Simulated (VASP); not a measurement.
# ReS2: single point with LDA

ReS2, a sheet with vacuum:

```
Re S
1.0
     6.33551    0.00000    0.00000
     3.11121    5.63663    0.00000
     0.00000    0.00000   23.00000
Re S
8 16
Cartesian
  1.4287 1.1908 8.4021
  3.3793 3.3100 8.4976
  4.9812 1.0485 8.4374
  6.1622 3.4523 8.4623
  4.5587 4.9486 14.5021
  6.5093 7.0677 14.5976
  8.1113 4.8063 14.5374
  9.2923 7.2100 14.5623
  7.9891 4.5295 7.2654
  4.6845 4.6902 7.1001
  3.2347 5.4469 9.7999
  1.5704 2.8348 10.0077
  6.2656 5.6078 9.6344
  6.3130 1.9093 6.7131
  4.8301 2.5912 10.1873
  3.2372 1.6657 6.8928
  11.1192 8.2873 13.3654
  7.8145 8.4480 13.2001
  6.3648 9.2046 15.8999
  4.7004 6.5926 16.1077
  9.3957 9.3656 15.7344
  9.4431 5.6670 12.8131
  7.9602 6.3490 16.2873
  6.3673 5.4234 12.9928
```

```json
{
 "Program": "VASP 6.6.1",
 "Task": "single point",
 "Functional": "LDA",
 "Potentials or basis": "VASP PAW LDA potentials, release 64 (Re, S)",
 "Cutoff": "520 eV",
 "k mesh": "4 × 4 × 1",
 "Occupations": "gaussian, width 0.01 eV",
 "Spin": "no spin polarisation",
 "Dipole correction": "no",
 "Further INCAR settings": "ALGO = Normal; EDIFF = 1e-06; NBANDS = 94; NELMDL = -8"
}
```

* Largest force: 0.650 eV/Å
* Band gap on the k mesh: 1.31 eV

Forces on the atoms (eV/Å):
```
Re   0.123 -0.050 -0.136
Re  -0.125  0.009  0.059
Re  -0.097 -0.132 -0.091
Re   0.068  0.098 -0.030
Re   0.121 -0.013 -0.041
Re  -0.127  0.047  0.154
Re  -0.070 -0.102  0.048
Re   0.095  0.127  0.110
S    0.029  0.001  0.204
S   -0.041  0.163  0.129
S    0.102 -0.213 -0.606
S   -0.045  0.147 -0.090
S   -0.037  0.015 -0.331
S   -0.045  0.054  0.075
S    0.110 -0.095 -0.336
S    0.032 -0.091  0.079
S    0.036 -0.015  0.330
S   -0.103  0.219  0.600
S    0.040 -0.158 -0.136
S   -0.029  0.091 -0.092
S   -0.030 -0.001 -0.205
S   -0.106  0.097  0.321
S    0.048 -0.052 -0.090
S    0.048 -0.147  0.076
```

Levels at points of the mesh, in eV from the valence-band top:
```csv
k point,band 73,band 74,band 75,band 76,band 77,band 78,band 79,band 80
"(0.00, 0.00, 0.00)",-0.38,-0.27,-0.19,0.00,1.31,1.39,1.95,1.96
"(0.50, 0.00, 0.00)",-0.56,-0.43,-0.39,-0.30,1.54,1.57,1.83,1.94
"(0.00, 0.50, 0.00)",-0.41,-0.33,-0.22,-0.17,1.65,1.69,1.79,1.89
"(0.50, 0.50, 0.00)",-0.52,-0.40,-0.36,-0.33,1.59,1.67,1.76,1.82
```

Run time: 29 min on 1 thread of AMD EPYC 9R45 96-Core Processor (Zen 5) (shared host), peak memory 0.87 GiB.

Caveat: spin-orbit coupling is left out, which moves the levels of the heavy elements.
